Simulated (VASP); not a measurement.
Runs of VASP 6.6.1 on Na. The structure is that of space group P6_3/mmc (No. 194), or close to it. The cells are those of the table. This isn't the form of Na at room conditions, which is bcc.

| task | level | potentials or basis | cell | gap on the mesh (eV) | pressure (GPa) | relaxed volume (Å³/atom) |
| --- | --- | --- | --- | --- | --- | --- |
| single point | BLYP+D3(BJ) | VASP PAW PBE potentials, release 64 (Na_pv) | a = 3.443, b = 3.443, c = 5.848 Å, angles 90.0, 90.0, 120.0°, 2 atoms | none | 0.0 | - |
| relaxation of cell and atoms | BLYP+D3(BJ) | VASP PAW PBE potentials, release 64 (Na_pv) | relaxed from a = 3.767, b = 3.767, c = 6.154 Å, angles 90.0, 90.0, 120.0°, 2 atoms | none | 0.0 | 30.00 |
| relaxation of cell and atoms | LDA | VASP PAW LDA potentials, release 64 (Na_pv) | relaxed from a = 3.767, b = 3.767, c = 6.154 Å, angles 90.0, 90.0, 120.0°, 2 atoms | none | 0.0 | (a) |
| single point | PBEsol+D3(BJ) | VASP PAW PBE potentials, release 64 (Na_pv) | a = 3.554, b = 3.554, c = 6.034 Å, angles 90.0, 90.0, 120.0°, 2 atoms | none | 0.0 | - |

Alike in all rows: no spin polarisation; k mesh 9 × 9 × 5; cutoff (eV) 500; smearing methfessel-paxton 0.15 eV.

**Question.** Fill in the values left out.

**Answer.** (a) 33.23.

Caveats: the PAW data sets were made with another functional, which shifts forces and pressure a little (at least some runs); the volume moved by over 15 % at a fixed basis, so the end points are rough (at least some runs).

A gap of «none» marks levels without a gap at the run's occupations.

Wall time of the runs with 2 atoms in the input: BLYP+D3(BJ) single point, 14 s; PBEsol+D3(BJ) single point, 21 s; LDA cell relaxation, 71 s; BLYP+D3(BJ) cell relaxation, 2.4 min. They ran on one MPI rank of various Intel Xeon processors. Launch command: `mpirun -np 1 vasp_std > vasp.out`. This isn't a like-for-like benchmark. The hosts were shared with other jobs, which can slow a run.
